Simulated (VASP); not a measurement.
Wanted: the native input for a VASP 6.6.1 run.

* Task: single point
* Functional: r2SCAN
* Potentials or basis: VASP PAW PBE potentials, release 64 (Al, Au)
* Cutoff: 520 eV
* k mesh: 4 × 4 × 1
* Occupations: gaussian, width 0.05 eV
* Spin: no spin polarisation
* Dipole correction: no
* Further INCAR settings: LREAL = Auto; ALGO = Normal; EDIFF = 1e-06; NBANDS = 44

System: Al16Au, a slab with vacuum.

```
CELL_PARAMETERS angstrom
5.72757 0.00000 0.00000
0.00000 5.72757 0.00000
0.00000 0.00000 17.07500
ATOMIC_POSITIONS crystal
Al 0.25000 0.25000 0.05857
Al 0.75000 0.25000 0.05857
Al 0.25000 0.75000 0.05857
Al 0.75000 0.75000 0.05857
Al 0.99738 0.00247 0.17753
Al 0.50147 0.00239 0.17749
Al 0.99745 0.49836 0.17751
Al 0.50144 0.49841 0.17752
Al 0.24886 0.25069 0.29194
Al 0.74896 0.25077 0.29095
Al 0.24901 0.75074 0.28630
Al 0.74900 0.75083 0.29194
Al 0.01175 0.98784 0.40955
Al 0.48522 0.98781 0.40950
Al 0.01172 0.51428 0.40947
Al 0.48512 0.51449 0.40944
Au 0.74808 0.25136 0.48765
```

The input as run:

POSCAR

```
Al16Au
1.0
    5.7275650000      0.0000000000      0.0000000000
    0.0000000000      5.7275650000      0.0000000000
    0.0000000000      0.0000000000     17.0750000000
Al Au
16 1
Direct
    0.2500000000      0.2500000000      0.0585652000
    0.7500000000      0.2500000000      0.0585652000
    0.2500000000      0.7500000000      0.0585652000
    0.7500000000      0.7500000000      0.0585652000
   -0.0026232901      0.0024682466      0.1775276993
    0.5014727478      0.0023929342      0.1774947457
   -0.0025542601      0.4983555599      0.1775114106
    0.5014423065      0.4984059366      0.1775173550
    0.2488555161      0.2506852284      0.2919419847
    0.7489591549      0.2507685424      0.2909495384
    0.2490061990      0.7507351305      0.2862988914
    0.7490034933      0.7508314629      0.2919425702
    0.0117493318     -0.0121602857      0.4095544359
    0.4852227791     -0.0121904302      0.4094982929
    0.0117214295      0.5142809352      0.4094662345
    0.4851197386      0.5144920036      0.4094419141
    0.7480842051      0.2513587137      0.4876502418
```

INCAR.step1

```
PREC     = Accurate       # precision mode
ENCUT    = 520            # plane-wave cutoff, eV
ISMEAR   = 0              # smearing method
SIGMA    = 0.05           # smearing width, eV
LREAL    = Auto         
LASPH    = True           # aspherical terms in the spheres
NELM     = 100            # most SCF steps
NBANDS   = 44             # bands
GGA      = PE             # functional
ALGO     = Normal         # electronic algorithm
EDIFF    = 1E-4           # SCF threshold, eV
LWAVE    = True           # write WAVECAR
LCHARG   = False          # write CHGCAR
```

INCAR.step2

```
PREC     = Accurate       # precision mode
ENCUT    = 520            # plane-wave cutoff, eV
EDIFF    = 1E-6           # SCF threshold, eV
ISMEAR   = 0              # smearing method
SIGMA    = 0.05           # smearing width, eV
LREAL    = Auto         
LASPH    = True           # aspherical terms in the spheres
NELM     = 100            # most SCF steps
ALGO     = Normal         # electronic algorithm
ISIF     = 2              # what is computed and relaxed
LWAVE    = False          # write WAVECAR
LCHARG   = False          # write CHGCAR
METAGGA  = R2SCAN         # meta-GGA
LMIXTAU  = True         
NBANDS   = 44             # bands
ISTART   = 1
```

KPOINTS

```
regular mesh
0
Gamma
  4 4 1
```

Potentials or basis: VASP PAW PBE potentials, release 64 (Al, Au).

The run is started by

```sh
$ cat potpaw_PBE.64/Al/POTCAR potpaw_PBE.64/Au/POTCAR > POTCAR
$ cp INCAR.step1 INCAR
$ mpirun -np 1 vasp_std > vasp.out
$ cp INCAR.step2 INCAR
$ mpirun -np 1 vasp_std > vasp.out
```

It gave:

```
Largest force          : 0.033 eV/Å
Band gap on the k mesh : zero (an odd number of electrons rules out a gap without spin polarisation)
```

Caveat: there is no dipole correction, which matters where the two faces differ; the PAW data sets were made with another functional, which shifts forces and pressure a little; spin-orbit coupling is left out, which moves the levels of the heavy elements.

It took 52 min on 1 thread of Intel(R) Xeon(R) Platinum 8259CL CPU @ 2.50GHz (Skylake/Cascade Lake), with other jobs on the host, peak memory 0.75 GiB.
